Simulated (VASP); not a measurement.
Wanted: the native input for a VASP 6.6.1 run.

```
Task                   : relaxation of cell and atoms
Functional             : PBE
Potentials or basis    : VASP PAW PBE potentials, release 64 (Mo_sv)
Cutoff                 : 600 eV
k mesh                 : 24 × 24 × 24
Occupations            : gaussian, width 0.3 eV
Spin                   : no spin polarisation
Dipole correction      : no
Further INCAR settings : ALGO = Fast; EDIFF = 1e-06; IBRION = 2; EDIFFG = -0.005; NSW = 80; ISIF = 3
```

The structure of Mo lies in POSCAR:

```
Mo
1.0
   -1.5800000000      1.5800000000      1.5800000000
    1.5800000000     -1.5800000000      1.5800000000
    1.5800000000      1.5800000000     -1.5800000000
Mo
1
Direct
    0.0000000000      0.0000000000      0.0000000000
```

One way to write it, as run:

INCAR

```
SYSTEM = Mo
PREC = Accurate
ENCUT = 600
EDIFF = 1E-6
ISMEAR = 0
SIGMA = 0.3
LREAL = .False.
LASPH = .True.
NELM = 80
ALGO = Fast
ISIF = 3
LWAVE = .False.
LCHARG = .False.
GGA = PE
IBRION = 2
NSW = 80
EDIFFG = -0.005
```

KPOINTS

```
regular mesh
0
Gamma
  24 24 24
  0 0 0
```

Potentials or basis: VASP PAW PBE potentials, release 64 (Mo_sv).

Command:

```console
$ cat potpaw_PBE.64/Mo_sv/POTCAR > POTCAR
$ mpirun -np 1 vasp_std > vasp.out
```

It gave:

- Relaxed volume: 15.82 Å³/atom
- Relaxed cell: a = 2.739 Å, b = 2.739 Å, c = 2.739 Å, α = 109.47°, β = 109.47°, γ = 109.47°
- Space group after relaxing (to 0.1 Å): Im-3m (No. 229)
- Energy gained by relaxing: 0.1 meV/atom
- Ionic steps: 10
- Pressure after relaxing: 0.0 GPa
- Band gap on the k mesh: zero (bands 7 and 8 overlap by 5.25 eV)

Caveat: so wide a smearing shifts energies and pressures.

Wall time 3.3 min on 1 thread of Intel(R) Xeon(R) Platinum 8259CL CPU @ 2.50GHz (Skylake/Cascade Lake), with other jobs on the host, peak memory 0.22 GiB.
